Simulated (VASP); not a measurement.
# Ga2AsP (P-4m2) in VASP: single point with PBE0

Aim: the single point of Ga2AsP with PBE0.

Program: VASP 6.6.1. These are calculated values, not measurements. Logs are shortened: lines on timing, memory, paths and dates and some standing lists are left out, and cuts for length are marked.

### Step 1. The cell of the first run

It takes space group P-4m2 (No. 115, tetragonal). The conventional cell has a = 3.931 Å, b = 3.931 Å, c = 5.553 Å, α = 90.00°, β = 90.00°, γ = 90.00°. Within 3.1 Å of P (site symmetry -4m2) lie 4 Ga at 2.38 Å. Ga (site symmetry 2mm) has 2 P at 2.38 Å and 2 As at 2.43 Å within 3.1 Å. As (site symmetry -4m2) has 4 Ga at 2.43 Å within 3.2 Å.

### Step 2. Single point, PBE0

File POSCAR:

```
Ga2AsP
1.0
    3.9313280001      0.0000000000      0.0000000000
    0.0000000000      3.9313280001      0.0000000000
    0.0000000000      0.0000000000      5.5531814488
P Ga As
1 2 1
Direct
    0.0000000000      0.0000000000      0.0000000000
    0.0000000000      0.5000000000      0.7585251815
    0.5000000000      0.0000000000      0.2414748185
    0.5000000000      0.5000000000      0.5000000000
```

File INCAR.step1:

```
PREC = Accurate
ENCUT = 400
EDIFF = 1E-5
ISMEAR = 0
SIGMA = 0.01
LREAL = F
LASPH = T
NELM = 120
ALGO = Normal
ISIF = 2
LWAVE = T
GGA = PE
NBANDS = 26
GGA_COMPAT = F
```

File INCAR.step2:

```
PREC = Accurate
ENCUT = 400
EDIFF = 1E-6
ISMEAR = 0
SIGMA = 0.01
LREAL = F
LASPH = T
NELM = 120
ALGO = Normal
ISIF = 2
LWAVE = F
LCHARG = T
GGA = PE
LHFCALC = T
AEXX = 0.25
PRECFOCK = Normal
LELF = T
LVHAR = T
ISTART = 1
NBANDS = 26
GGA_COMPAT = F
```

File KPOINTS:

```
regular mesh
0
Gamma
  4 4 4
```

Potentials or basis: VASP PAW PBE potentials, release 64 (P, Ga_d, As).

Command:

```console
$ cat potpaw_PBE.64/P/POTCAR potpaw_PBE.64/Ga_d/POTCAR potpaw_PBE.64/As/POTCAR > POTCAR
$ cp INCAR.step1 INCAR
$ mpirun -np 1 vasp_std > vasp.out
$ cp INCAR.step2 INCAR
$ mpirun -np 1 vasp_std > vasp.out
```

OUTCAR:

```text
PREC = Accurate
   ENCUT = 400
   EDIFF = 1E-6
   ISMEAR = 0
   LREAL = F
   LASPH = T
   NELM = 120
   ISIF = 2
   GGA = PE
   LHFCALC = T
   AEXX = 0.25
   PRECFOCK = Normal
   ISTART = 1

 ion  position               nearest neighbor table
   1  0.000  0.000  0.000-   2 2.38   3 2.38   2 2.38   3 2.38
   2  0.000  0.500  0.759-   1 2.38   1 2.38   4 2.43   4 2.43
   3  0.500  0.000  0.241-   1 2.38   1 2.38   4 2.43   4 2.43
   4  0.500  0.500  0.500-   2 2.43   3 2.43   3 2.43   2 2.43

  LATTYP: Found a simple tetragonal cell.
 ALAT       =     3.9313280001
 C/A-ratio  =     1.4125459511

  Lattice vectors:

 A1 = (   3.9313280001,   0.0000000000,   0.0000000000)
 A2 = (   0.0000000000,   3.9313280001,   0.0000000000)
 A3 = (   0.0000000000,   0.0000000000,   5.5531814488)

Analysis of symmetry for initial positions (statically):
=====================================================================
 Subroutine PRICEL returns:
 Original cell was already a primitive cell.

 Routine SETGRP: Setting up the symmetry group for a
 simple tetragonal supercell.

 Subroutine GETGRP returns: Found  8 space group operations
 (whereof  8 operations were pure point group operations)
 out of a pool of 16 trial point group operations.

The static configuration has the point symmetry D_2d.

Analysis of symmetry for dynamics (positions and initial velocities):
=====================================================================
 Subroutine PRICEL returns:
 Original cell was already a primitive cell.

 Routine SETGRP: Setting up the symmetry group for a
 simple tetragonal supercell.

 Subroutine GETGRP returns: Found  8 space group operations
 (whereof  8 operations were pure point group operations)
 out of a pool of 16 trial point group operations.

The dynamic configuration has the point symmetry D_2d.

 Subroutine INISYM returns: Found  8 space group operations
 (whereof  8 operations are pure point group operations),
 and found     1 'primitive' translations

----------------------------------------------------------------------------------------

                                     Primitive cell

  volume of cell :      85.8263

  direct lattice vectors                    reciprocal lattice vectors
     3.931328000  0.000000000  0.000000000     0.254366972  0.000000000  0.000000000
     0.000000000  3.931328000  0.000000000     0.000000000  0.254366972  0.000000000
     0.000000000  0.000000000  5.553181449     0.000000000  0.000000000  0.180076954

  length of vectors
     3.931328000  3.931328000  5.553181449     0.254366972  0.254366972  0.180076954

  position of ions in fractional coordinates (direct lattice)
     0.000000000  0.000000000  0.000000000
     0.000000000  0.500000000  0.758525181
     0.500000000  0.000000000  0.241474819
     0.500000000  0.500000000  0.500000000

  ion indices of the primitive-cell ions
   primitive index   ion index
                 1           1
                 2           2
                 3           3
                 4           4

----------------------------------------------------------------------------------------

 KPOINTS: regular mesh

Automatic generation of k-mesh.
 Grid dimensions read from file:
 generate k-points for:    4    4    4

 Generating k-lattice:

  Cartesian coordinates                     Fractional coordinates (reciprocal lattice)
     0.063591743  0.000000000  0.000000000     0.250000000  0.000000000  0.000000000
     0.000000000  0.063591743  0.000000000     0.000000000  0.250000000  0.000000000
     0.000000000  0.000000000  0.045019238     0.000000000  0.000000000  0.250000000

  Length of vectors
     0.063591743  0.063591743  0.045019238

  Shift w.r.t. Gamma in fractional coordinates (k-lattice)
     0.000000000  0.000000000  0.000000000

 Subroutine IBZKPT returns following result:
 ===========================================

 Found     18 irreducible k-points:

 Following reciprocal coordinates:
            Coordinates               Weight
  0.000000  0.000000  0.000000      1.000000
  0.250000  0.000000  0.000000      4.000000
  0.500000  0.000000  0.000000      2.000000
  0.250000  0.250000  0.000000      4.000000
  0.500000  0.250000  0.000000      4.000000
  0.500000  0.500000  0.000000      1.000000
[... 10 lines left out ...]
  0.500000  0.250000  0.500000      4.000000
  0.500000  0.500000  0.500000      1.000000
   k-points           NKPTS =     18   k-points in BZ     NKDIM =     64   number of bands    NBANDS=     26
   number of dos      NEDOS =    301   number of ions     NIONS =      4
   total plane-waves  NPLWV =  28224
   dimension x,y,z NGX =    28 NGY =   28 NGZ =   36
   dimension x,y,z NGXF=    56 NGYF=   56 NGZF=   72
   ions per type =               1   2   1
   NGX,Y,Z   is equivalent  to a cutoff of  11.84, 11.84, 10.78 a.u.
   NGXF,Y,Z  is equivalent  to a cutoff of  23.68, 23.68, 21.55 a.u.
 SYSTEM =  unknown system
   PREC   = accura    normal or accurate (medium, high low for compatibility)
   ISTART =      1    job   : 0-new  1-cont  2-samecut
   ICHARG =      0    charge: 1-file 2-atom 10-const
   ISPIN  =      1    spin polarized calculation?
   LNONCOLLINEAR =      F non collinear calculations
   LSORBIT =      F    spin-orbit coupling
   LASPH  =      T    aspherical Exc in radial PAW
   ENCUT  =  400.0 eV  29.40 Ry    5.42 a.u.   6.41  6.41  9.06*2*pi/ulx,y,z
   NELM   =    120;   NELMIN=  2; NELMDL=  0     # of ELM steps
   EDIFF  = 0.1E-05   stopping-criterion for ELM
   LREAL  =      F    real-space projection
   EDIFFG = 0.1E-04   stopping-criterion for IOM
   NSW    =      0    number of steps for IOM
   IBRION =     -1    ionic relax: 0-MD 1-quasi-New 2-CG
   NFREE  =      0    steps in history (QN), initial steepest desc. (CG)
   ISIF   =      2    stress and relaxation
   ISYM   =      3    0-nonsym 1-usesym 2-fastsym
   POTIM  = 0.5000    time-step for ionic-motion
   TEBEG  =    0.0;   TEEND  =   0.0 temperature during run
   PSTRESS=    0.0 pullay stress
   NELECT =      36.0000    total number of electrons
   NUPDOWN=      -1.0000    fix difference up-down
   EMIN   =  10.00;   EMAX   =-10.00  energy-range for DOS
   EFERMI =   0.00;   METHOD = LEGACY
   ISMEAR =     0;   SIGMA  =   0.01  broadening in eV -4-tet -1-fermi 0-gaus
   EFERMI_NEDOS =   21; number of points for ismear=-14 and -15
   IALGO  =     38    algorithm
   IMIX   =      1    mixing-type and parameters
     AMIX     =   0.40;   BMIX     =  1.00
     AMIX_MAG =   1.60;   BMIX_MAG =  1.00
  volume/ion in A,a.u.               =      21.46       144.80
  Fermi-wavevector in a.u.,A,eV,Ry     =   1.225469  2.315800 20.432866  1.501773
  Thomas-Fermi vector in A             =   2.360505
   LORBIT       =      0    0 simple, 1 ext, 2 COOP (PROOUT), +10 PAW based schemes
   GGA     = PE    functional components
   LHFCALC =     T    Hartree Fock is set to
   PRECFOCK=normal    Normal, Fast or Accurate (Low or Medium for compatibility)
   ENCUT4O =  -1.0   cutoff for four orbital integrals eV
   NKREDX  =     1    reduce k-point grid by
   NKREDY  =     1    reduce k-point grid by
   NKREDZ  =     1    reduce k-point grid by
   AEXX    =    0.2500 exact exchange contribution
   HFSCREEN=    0.0000 screening length (either q_TF or 0.3 A-1)
   HFSCREENC=   0.0000 screening length for correlation (either q_TF or 0.3 A-1)
   ENCUTFOCK=  -1.0 apply spherical cutoff to Coloumb kernel
   IVDW    =     0    specifies the selected vdW correction
   LEPSILON=     F    determine dielectric tensor
   LRPA    =     F    only Hartree local field effects (RPA)
 non-spin polarized calculation
 Gauss-broadening in eV      SIGMA  =   0.01
  energy-cutoff  :      400.00
  volume of cell :       85.83
 maximum number of plane-waves:      1580
 NGX is ok and might be reduce to    28
  NGX = 20; NGY = 20; NGZ = 28

 number of electron      35.9999952 magnetization

 Free energy of the ion-electron system (eV)
  ---------------------------------------------------
  ext. energy  EPLUGINS =         0.00000000
  ---------------------------------------------------
  free energy    TOTEN  =       -22.32900567 eV

  energy without entropy =      -22.32900567  energy(sigma->0) =      -22.32900567

 E-fermi :   3.6216     XC(G=0):  -7.6627

 val. band max:        3.4992248369   @ k =   0.0000   0.0000   0.0000
 cond. band min:       6.0844843316   @ k =   0.5000   0.5000   0.0000
 fundamental gap:      2.5852594947
 Fermi energy:         3.6216360831

 k-point     1 :       0.0000    0.0000    0.0000
  band No.  band energies     occupation
      1     -13.8926      2.00000
      2     -13.8095      2.00000
      3     -13.8095      2.00000
      4     -13.8049      2.00000
      5     -13.7580      2.00000
      6     -13.7580      2.00000
[... 18 lines left out ...]
     25      13.3330      0.00000
     26      15.0428      0.00000

 k-point     2 :       0.2500    0.0000    0.0000
  band No.  band energies     occupation
      1     -13.8800      2.00000
      2     -13.8308      2.00000
      3     -13.8019      2.00000
      4     -13.7948      2.00000
      5     -13.7704      2.00000
      6     -13.7651      2.00000
[... 18 lines left out ...]
     25      13.0502      0.00000
     26      13.4874      0.00000

 k-point     3 :       0.5000    0.0000    0.0000
  band No.  band energies     occupation
      1     -13.8637      2.00000
      2     -13.8576      2.00000
      3     -13.7874      2.00000
      4     -13.7863      2.00000
      5     -13.7806      2.00000
      6     -13.7779      2.00000
[... 398 lines left out ...]
 k-point    17 :       0.5000    0.2500    0.5000
  band No.  band energies     occupation
      1     -13.8748      2.00000
      2     -13.8668      2.00000
      3     -13.7906      2.00000
      4     -13.7774      2.00000
      5     -13.7739      2.00000
      6     -13.7693      2.00000
[... 18 lines left out ...]
     25      13.0128      0.00000
     26      13.1186      0.00000

 k-point    18 :       0.5000    0.5000    0.5000
  band No.  band energies     occupation
      1     -13.8848      2.00000
      2     -13.8766      2.00000
      3     -13.7874      2.00000
      4     -13.7690      2.00000
      5     -13.7584      2.00000
      6     -13.7584      2.00000
[... 18 lines left out ...]
     25      11.1670      0.00000
     26      11.1670      0.00000

------------------------ aborting loop because EDIFF is reached ----------------------------------------

  FORCE on cell =-STRESS in cart. coord.  units (eV):
  Direction    XX          YY          ZZ          XY          YZ          ZX
  --------------------------------------------------------------------------------------
  -------------------------------------------------------------------------------------
  Total        0.1934526      0.1934526     -0.2259464      0.0000000      0.0000000     -0.0000000
  in kB        3.6113103      3.6113103     -4.2178924      0.0000000      0.0000000     -0.0000000
  external PRESSURE =       1.0015760 kB  Pullay stress =       0.0000000 kB

 VOLUME and BASIS-vectors are now :
 -----------------------------------------------------------------------------
  energy-cutoff  :      400.00
  volume of cell :       85.83
      direct lattice vectors                 reciprocal lattice vectors
     3.931328000  0.000000000  0.000000000     0.254366972  0.000000000  0.000000000
     0.000000000  3.931328000  0.000000000     0.000000000  0.254366972  0.000000000
     0.000000000  0.000000000  5.553181449     0.000000000  0.000000000  0.180076954

 POSITION                                       TOTAL-FORCE (eV/Angst)
 -----------------------------------------------------------------------------------
      0.00000      0.00000      0.00000         0.000000      0.000000      0.000000
      0.00000      1.96566      4.21223         0.000000     -0.000000      0.003013
      1.96566      0.00000      1.34095        -0.000000     -0.000000     -0.003013
      1.96566      1.96566      2.77659         0.000000     -0.000000      0.000000
 -----------------------------------------------------------------------------------
    total drift:                                0.000004      0.000003      0.000004

  FREE ENERGIE OF THE ION-ELECTRON SYSTEM (eV)
  ---------------------------------------------------
  free  energy   TOTEN  =       -22.3290056706 eV

  energy  without entropy=      -22.3290056706  energy(sigma->0) =      -22.32900567
```

Run time: 72 min. Hardware: 1 thread of Intel Xeon Platinum 8259CL at 2.50GHz (Skylake/Cascade Lake), shared host; peak memory 0.21 GiB.

Results:

```
Free energy            : -22.3290 eV
Pressure               : 0.1 GPa
Largest force          : 0.003 eV/Å
Band gap on the k mesh : 2.59 eV (least direct gap 2.64 eV)
```

Forces on the atoms (eV/Å):
```
P    0.000  0.000  0.000
Ga   0.000  0.000  0.003
Ga   0.000  0.000 -0.003
As   0.000  0.000  0.000
```

Caveat: the PAW data sets were made with another functional, which shifts forces and pressure a little. A k mesh can miss the band edges.
